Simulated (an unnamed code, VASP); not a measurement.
**Two plane-wave programs on As**

```
CELL_PARAMETERS angstrom
0.00000 2.11314 2.11314
2.11314 0.00000 2.11314
2.11314 2.11314 0.00000
ATOMIC_POSITIONS crystal
As 0.00000 0.00000 0.00000
```

Alike in both runs: task single point; functional LDA; k mesh 15 × 15 × 15; occupations fermi-dirac, width 0.1 eV; no spin polarisation.

|  | VASP | unnamed code |
| --- | --- | --- |
| version | VASP 6.6.1 | unnamed code |
| potentials or method | VASP PAW LDA potentials, release 64 (As), cutoff 520 eV | plane waves (420 eV) with PAW, scalar-relativistic |
| valence electrons in the cell | 5 | 15 |

```tsv
	VASP	unnamed code	unnamed code less VASP
pressure (GPa)	-3.2	-3.4	-0.21
```

LDA's correlation is that of Perdew and Zunger in VASP and of Perdew and Wang (1992) in the unnamed code. VASP's potentials hold 5 valence electrons a cell and the unnamed code's 15, so a difference there can come from the potentials and not from the codes.

Run times:

- unnamed code: 0.95 s of wall time on 2 threads of an Arm Neoverse V1.

Each time is that of a single run on a shared host, so it is rough. A time includes anything else that the run computed. The unnamed code was a development build.
